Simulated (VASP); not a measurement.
# PaS (Pm-3m) in VASP: notebook

PaS is run at these levels: PBE+U; tasks: single point.

All numbers are computed with VASP 6.6.1; they aren't measurements. Logs are shortened: lines on timing, memory, paths and dates and some standing lists are left out, and cuts for length are marked.

## Step 1: The cell of the first run

It takes space group Pm-3m (No. 221, cubic). Conventional cell: a = 3.517 Å, b = 3.517 Å, c = 3.517 Å, α = 90.00°, β = 90.00°, γ = 90.00°. Pa (site symmetry m-3m) has 8 S at 3.05 Å and 6 Pa at 3.52 Å within 4.0 Å. Within 4.0 Å of S (site symmetry m-3m) lie 8 Pa at 3.05 Å and 6 S at 3.52 Å.

## Step 2: Single point, PBE+U, collinear spin

The input, INCAR:

```
SYSTEM = PaS
PREC = Accurate
ENCUT = 520
EDIFF = 1E-6
ISMEAR = 0
SIGMA = 0.05
LREAL = .False.
LASPH = .True.
NELM = 150
ALGO = Normal
ISIF = 2
LWAVE = .False.
LCHARG = .False.
ISPIN = 2
MAGMOM = 1.01 0
LORBIT = 11
LMAXMIX = 6
LDAU = .True.
LDAUTYPE = 2
LDAUL = 3 -1
LDAUU = 3 0
LDAUJ = 0 0
LDAUPRINT = 1
GGA = PE
NBANDS = 20
```

The input, KPOINTS:

```
Automatic mesh
0
Gamma
  8 8 8
  0 0 0
```

The input, POSCAR:

```
PaS
1.0
    3.5165837378      0.0000000000      0.0000000000
    0.0000000000      3.5165837378      0.0000000000
    0.0000000000      0.0000000000      3.5165837378
Pa S
1 1
Direct
    0.0000000000      0.0000000000      0.0000000000
    0.5000000000      0.5000000000      0.5000000000
```

Potentials or basis: VASP PAW PBE potentials, release 64 (Pa, S).

Started as:

```
> cat potpaw_PBE.64/Pa/POTCAR potpaw_PBE.64/S/POTCAR > POTCAR
> mpirun -np 1 vasp_std > vasp.out
```

OUTCAR:

```text
SYSTEM = PaS
   PREC = Accurate
   ENCUT = 520
   EDIFF = 1E-6
   ISMEAR = 0
   LREAL = .False.
   LASPH = .True.
   NELM = 150
   ISIF = 2
   ISPIN = 2
   LORBIT = 11
   GGA = PE

 ion  position               nearest neighbor table
   1  0.000  0.000  0.000-   2 3.05   2 3.05   2 3.05   2 3.05   2 3.05   2 3.05   2 3.05   2 3.05

   2  0.500  0.500  0.500-   1 3.05   1 3.05   1 3.05   1 3.05   1 3.05   1 3.05   1 3.05   1 3.05

  LATTYP: Found a simple cubic cell.
 ALAT       =     3.5165837378

  Lattice vectors:

 A1 = (   3.5165837378,   0.0000000000,   0.0000000000)
 A2 = (   0.0000000000,   3.5165837378,   0.0000000000)
 A3 = (   0.0000000000,   0.0000000000,   3.5165837378)

Analysis of symmetry for initial positions (statically):
=====================================================================
 Subroutine PRICEL returns:
 Original cell was already a primitive cell.

 Routine SETGRP: Setting up the symmetry group for a
 simple cubic supercell.

 Subroutine GETGRP returns: Found 48 space group operations
 (whereof 48 operations were pure point group operations)
 out of a pool of 48 trial point group operations.

The static configuration has the point symmetry O_h .

Analysis of symmetry for dynamics (positions and initial velocities):
=====================================================================
 Subroutine PRICEL returns:
 Original cell was already a primitive cell.

 Routine SETGRP: Setting up the symmetry group for a
 simple cubic supercell.

 Subroutine GETGRP returns: Found 48 space group operations
 (whereof 48 operations were pure point group operations)
 out of a pool of 48 trial point group operations.

The dynamic configuration has the point symmetry O_h .

Analysis of structural, dynamic, and magnetic symmetry:
=====================================================================
 Subroutine PRICEL returns:
 Original cell was already a primitive cell.

 Routine SETGRP: Setting up the symmetry group for a
 simple cubic supercell.

 Subroutine GETGRP returns: Found 48 space group operations
 (whereof 48 operations were pure point group operations)
 out of a pool of 48 trial point group operations.

The overall configuration has the point symmetry O_h .

 Subroutine INISYM returns: Found 48 space group operations
 (whereof 48 operations are pure point group operations),
 and found     1 'primitive' translations

----------------------------------------------------------------------------------------

                                     Primitive cell

  volume of cell :      43.4873

  direct lattice vectors                    reciprocal lattice vectors
     3.516583738  0.000000000  0.000000000     0.284366895  0.000000000  0.000000000
     0.000000000  3.516583738  0.000000000     0.000000000  0.284366895  0.000000000
[... 115 lines left out ...]
   LHFCALC =     F    Hartree Fock is set to
   AEXX    =    0.0000 exact exchange contribution
   IVDW    =     0    specifies the selected vdW correction
   LEPSILON=     F    determine dielectric tensor
   LRPA    =     F    only Hartree local field effects (RPA)
 spin polarized calculation
 Gauss-broadening in eV      SIGMA  =   0.05
  energy-cutoff  :      520.00
  volume of cell :       43.49
 maximum number of plane-waves:      1208
 NGX is ok and might be reduce to    28
   NGX = 13   NGY = 13   NGZ = 13

atom =   1  type =  1  l = 3

 onsite density matrix

spin component  1

  0.2236 -0.0000  0.1590 -0.0000  0.0000  0.0000 -0.0000
 -0.0000  0.0452  0.0000  0.0000  0.0000 -0.0000  0.0000
  0.1590  0.0000  0.1415  0.0000  0.0000  0.0000 -0.0000
 -0.0000  0.0000  0.0000  0.3468 -0.0000  0.0000  0.0000
  0.0000  0.0000  0.0000 -0.0000  0.1415  0.0000 -0.1590
  0.0000 -0.0000  0.0000  0.0000  0.0000  0.0184 -0.0000
 -0.0000  0.0000 -0.0000  0.0000 -0.1590 -0.0000  0.2236

spin component  2

  0.0160  0.0000  0.0050 -0.0000  0.0000  0.0000 -0.0000
  0.0000  0.0344 -0.0000 -0.0000  0.0000 -0.0000 -0.0000
  0.0050 -0.0000  0.0135 -0.0000  0.0000  0.0000  0.0000
 -0.0000 -0.0000 -0.0000  0.0199 -0.0000 -0.0000  0.0000
  0.0000  0.0000  0.0000 -0.0000  0.0135  0.0000 -0.0050
  0.0000 -0.0000  0.0000 -0.0000  0.0000  0.0096  0.0000
 -0.0000 -0.0000  0.0000  0.0000 -0.0050  0.0000  0.0160

 occupancies and eigenvectors

  o =  0.0096  v =  0.0000  0.0000  0.0000  0.0000  0.0000  0.0000  0.0000  0.0012  0.0000 -0.0015  0.0000  0.0038  1.0000  0.0030      0.0000  0.0000  0.0000  0.0000  0.0000  0.0000  0.0000  0.0000  0.0000  0.0000  0.0000  0.0000  0.0000  0.0000
  o =  0.0096  v =  0.0000  0.0000  0.0000  0.0000  0.0000  0.0000  0.0000 -0.0068 -0.0000  0.0088 -0.0000 -0.7905  0.0049 -0.6123      0.0000  0.0000  0.0000  0.0000  0.0000  0.0000  0.0000  0.0000  0.0000  0.0000  0.0000  0.0000  0.0000  0.0000
  o =  0.0096  v =  0.0000  0.0000  0.0000  0.0000  0.0000  0.0000  0.0000  0.6123 -0.0000 -0.7905 -0.0000 -0.0088 -0.0019 -0.0068      0.0000  0.0000  0.0000  0.0000  0.0000  0.0000  0.0000  0.0000  0.0000  0.0000  0.0000  0.0000  0.0000  0.0000
  o =  0.0184  v = -0.6122 -0.0000  0.7903 -0.0000 -0.0019 -0.0248 -0.0015  0.0000  0.0000  0.0000  0.0000  0.0000  0.0000  0.0000      0.0000  0.0000  0.0000  0.0000  0.0000  0.0000  0.0000  0.0000  0.0000  0.0000  0.0000  0.0000  0.0000  0.0000
  o =  0.0184  v = -0.0092 -0.0000  0.0119 -0.0000  0.6725  0.5256  0.5209  0.0000  0.0000  0.0000  0.0000  0.0000  0.0000  0.0000      0.0000  0.0000  0.0000  0.0000  0.0000  0.0000  0.0000  0.0000  0.0000  0.0000  0.0000  0.0000  0.0000  0.0000
  o =  0.0184  v =  0.0121  0.0000 -0.0157  0.0000  0.4157 -0.8504  0.3220  0.0000  0.0000  0.0000  0.0000  0.0000  0.0000  0.0000      0.0000  0.0000  0.0000  0.0000  0.0000  0.0000  0.0000  0.0000  0.0000  0.0000  0.0000  0.0000  0.0000  0.0000
  o =  0.0199  v =  0.0000  0.0000  0.0000  0.0000  0.0000  0.0000  0.0000  0.7900  0.0000  0.6120  0.0075 -0.0218  0.0000  0.0281      0.0000  0.0000  0.0000  0.0000  0.0000  0.0000  0.0000  0.0000  0.0000  0.0000  0.0000  0.0000  0.0000  0.0000
  o =  0.0199  v =  0.0000  0.0000  0.0000  0.0000  0.0000  0.0000  0.0000 -0.0281  0.0000 -0.0218  0.0011 -0.6120  0.0000  0.7901      0.0000  0.0000  0.0000  0.0000  0.0000  0.0000  0.0000  0.0000  0.0000  0.0000  0.0000  0.0000  0.0000  0.0000
  o =  0.0199  v =  0.0000  0.0000  0.0000  0.0000  0.0000  0.0000  0.0000  0.0059  0.0000  0.0046 -1.0000 -0.0009  0.0000  0.0011      0.0000  0.0000  0.0000  0.0000  0.0000  0.0000  0.0000  0.0000  0.0000  0.0000  0.0000  0.0000  0.0000  0.0000
  o =  0.0344  v =  0.0000  0.0000  0.0000  0.0000  0.0000  0.0000  0.0000 -0.0000  1.0000  0.0000 -0.0000 -0.0000  0.0000 -0.0000      0.0000  0.0000  0.0000  0.0000  0.0000  0.0000  0.0000  0.0000  0.0000  0.0000  0.0000  0.0000  0.0000  0.0000
  o =  0.0452  v =  0.0000 -1.0000 -0.0000  0.0000  0.0000 -0.0000 -0.0000  0.0000  0.0000  0.0000  0.0000  0.0000  0.0000  0.0000      0.0000  0.0000  0.0000  0.0000  0.0000  0.0000  0.0000  0.0000  0.0000  0.0000  0.0000  0.0000  0.0000  0.0000
  o =  0.3468  v =  0.0000 -0.0000 -0.0000 -0.9840 -0.1092 -0.0000  0.1410  0.0000  0.0000  0.0000  0.0000  0.0000  0.0000  0.0000      0.0000  0.0000  0.0000  0.0000  0.0000  0.0000  0.0000  0.0000  0.0000  0.0000  0.0000  0.0000  0.0000  0.0000
  o =  0.3468  v =  0.7906  0.0000  0.6124 -0.0000  0.0000  0.0000 -0.0000  0.0000  0.0000  0.0000  0.0000  0.0000  0.0000  0.0000      0.0000  0.0000  0.0000  0.0000  0.0000  0.0000  0.0000  0.0000  0.0000  0.0000  0.0000  0.0000  0.0000  0.0000
  o =  0.3468  v =  0.0000  0.0000 -0.0000  0.1784 -0.6025 -0.0000  0.7779  0.0000  0.0000  0.0000  0.0000  0.0000  0.0000  0.0000      0.0000  0.0000  0.0000  0.0000  0.0000  0.0000  0.0000  0.0000  0.0000  0.0000  0.0000  0.0000  0.0000  0.0000

 number of electron      19.0000001 magnetization       1.3638735

 Free energy of the ion-electron system (eV)
  ---------------------------------------------------
  ext. energy  EPLUGINS =         0.00000000
  ---------------------------------------------------
  free energy    TOTEN  =       -14.19367042 eV

  energy without entropy =      -14.18888967  energy(sigma->0) =      -14.19128004

 E-fermi :  11.2257     XC(G=0): -11.3792

 val. band max:       11.2164177096   @ k =   0.3750   0.3750   0.2500
 cond. band min:      11.2263981738   @ k =   0.3750   0.3750   0.3750
 fundamental gap:      0.0099804642
 Fermi energy:        11.2257077784

 spin component 1

 k-point     1 :       0.0000    0.0000    0.0000
  band No.  band energies     occupation
      1     -31.9377      1.00000
      2      -7.7955      1.00000
      3      -7.7955      1.00000
      4      -7.7955      1.00000
      5      -3.7550      1.00000
      6       7.9473      1.00000
[... 1097 lines left out ...]
     19      14.8484      0.00000
     20      17.9704      0.00000

 [... further k-points ...]

------------------------ aborting loop because EDIFF is reached ----------------------------------------

  FORCE on cell =-STRESS in cart. coord.  units (eV):
  Direction    XX          YY          ZZ          XY          YZ          ZX
  --------------------------------------------------------------------------------------
  -------------------------------------------------------------------------------------
  Total       -1.4048579     -1.4048579     -1.4048579      0.0000000      0.0000000     -0.0000000
  in kB      -51.7583119    -51.7583119    -51.7583119      0.0000000      0.0000000     -0.0000000
  external PRESSURE =     -51.7583119 kB  Pullay stress =       0.0000000 kB

 VOLUME and BASIS-vectors are now :
 -----------------------------------------------------------------------------
  energy-cutoff  :      520.00
  volume of cell :       43.49
      direct lattice vectors                 reciprocal lattice vectors
     3.516583738  0.000000000  0.000000000     0.284366895  0.000000000  0.000000000
     0.000000000  3.516583738  0.000000000     0.000000000  0.284366895  0.000000000
     0.000000000  0.000000000  3.516583738     0.000000000  0.000000000  0.284366895

 POSITION                                       TOTAL-FORCE (eV/Angst)
 -----------------------------------------------------------------------------------
      0.00000      0.00000      0.00000         0.000000      0.000000      0.000000
      1.75829      1.75829      1.75829         0.000000      0.000000      0.000000
 -----------------------------------------------------------------------------------
    total drift:                               -0.000000      0.000000      0.000000

  FREE ENERGIE OF THE ION-ELECTRON SYSTEM (eV)
  ---------------------------------------------------
  free  energy   TOTEN  =       -14.1936704199 eV

  energy  without entropy=      -14.1888896677  energy(sigma->0) =      -14.19128004

 total charge

# of ion       s       p       d       f       tot
--------------------------------------------------
    1        2.147   5.839   1.323   1.254  10.563
    2        1.317   2.378   0.000   0.000   3.695
--------------------------------------------------
tot          3.464   8.218   1.323   1.254  14.258

 magnetization (x)

# of ion       s       p       d       f       tot
--------------------------------------------------
    1        0.035   0.034   0.130   1.012   1.212
    2       -0.002  -0.039   0.000   0.000  -0.041
--------------------------------------------------
tot          0.033  -0.005   0.130   1.012   1.171
```

Wall time 31 s (1 thread of Intel Xeon 6975P-C (Granite Rapids), shared host); peak memory 0.21 GiB.

Results:

| Quantity | Value |
| --- | --- |
| Free energy | -14.1937 eV |
| Pressure | -5.2 GPa |
| Net moment | 1.36 μB per cell |
| Site moments | Pa +1.21; S -0.04 μB |
| Valence electrons inside the program's atomic spheres | Pa 10.56; S 3.69 |

Levels at points of the mesh, in eV from the Fermi level:
Spin up:
```tsv
k point	band 8	band 9	band 10	band 11	band 12	band 13
(0.00, 0.00, 0.00)	-3.28	-2.81	-2.81	0.76	1.18	1.18
(0.50, 0.00, 0.00)	-4.07	-1.60	-0.13	-0.04	0.50	0.50
(0.50, 0.50, 0.00)	-3.26	-2.19	0.07	0.07	0.53	0.96
(0.50, 0.50, 0.50)	-6.90	0.22	0.22	0.22	1.55	1.92
```
Spin down:
| k point | band 5 | band 6 | band 7 | band 8 | band 9 | band 10 | band 11 | band 12 | band 13 | band 14 |
| --- | --- | --- | --- | --- | --- | --- | --- | --- | --- | --- |
| (0.00, 0.00, 0.00) | -14.97 | -3.12 | -3.12 | -3.12 | -2.27 | -2.27 | 1.30 | 1.66 | 1.66 | 1.66 |
| (0.50, 0.00, 0.00) | -13.25 | -7.17 | -4.02 | -4.02 | -0.92 | 0.33 | 1.57 | 1.71 | 1.71 | 1.77 |
| (0.50, 0.50, 0.00) | -14.15 | -4.70 | -4.70 | -3.21 | -1.59 | 0.75 | 1.23 | 1.23 | 1.72 | 1.72 |
| (0.50, 0.50, 0.50) | -13.44 | -6.82 | -6.82 | -6.82 | 1.96 | 1.96 | 1.96 | 2.23 | 2.41 | 2.41 |

Eigenvalues of the final occupation matrices:
| site | spin | trace | eigenvalues |
| --- | --- | --- | --- |
| site 1 f | 1 | 1.14 | 0.02 0.02 0.02 0.05 0.35 0.35 0.35 |
| site 1 f | 2 | 0.12 | 0.01 0.01 0.01 0.02 0.02 0.02 0.03 |

Caveat: the cell stands under tension; spin-orbit coupling is left out, which moves the levels of the heavy elements.

(Part 1 of 2 ends here.)
